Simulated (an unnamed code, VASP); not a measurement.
## CeO2: VASP beside the unnamed code

```xyz
3
Lattice="3.5821 0.0000 0.0000 -1.7911 3.1022 0.0000 0.0000 0.0000 5.1465" Properties=species:S:1:pos:R:3 pbc="T T T"
Ce    0.0000    0.0000    0.0000
O     0.0000    2.0681    0.8911
O     1.7911    1.0341    4.2554
```

Alike in both runs: task electric field gradients; functional PBEsol; k mesh 12 × 12 × 8; occupations gaussian, width 0.05 eV; no spin polarisation.

```csv
,VASP,unnamed code
version,VASP 6.6.1,unnamed code
potentials or method,"VASP PAW PBE potentials, release 64 (Ce, O)","scalar-relativistic, plane waves, PAW"
plane-wave cutoff (eV),520,420
valence electrons in the cell,24,24
```

```csv
,VASP,unnamed code,unnamed code less VASP
gap on the k mesh at the Fermi level (eV),2.43,2.45,+0.022
least direct gap on the mesh (eV),2.60,2.62,+0.022
pressure (GPa),0.0,0.0,0.00
"traceless stress, the component that is largest in VASP (GPa)",-0.13,0.03,+0.161
rms of the force components (eV/Å),0.005,0.000,-0.0051
```

VASP's potentials were made for PBE, not for PBEsol. Atom by atom the forces differ by 0.005 eV/Å (rms over components).

Neither program's run includes spin-orbit coupling.

Cost of the runs:

|  | VASP | unnamed code |
| --- | --- | --- |
| wall time | not given | 29 s |
| run on | 1 core | 4 threads |
| processor | Intel Xeon Platinum 8488C (Sapphire Rapids) | Arm Neoverse V1 |
| launch command | `mpirun -np 1 vasp_std > vasp.out` | `dft run input.yaml --threads 4 --pin off --max-ram 8192MiB --backend cpu --events-out ev --progress --plain --runs-dir out` |

Each run was timed once on a host shared with other jobs, which can slow it. A run may also have computed things that aren't shown. The unnamed code was a development build. These times show the scale of the cost.
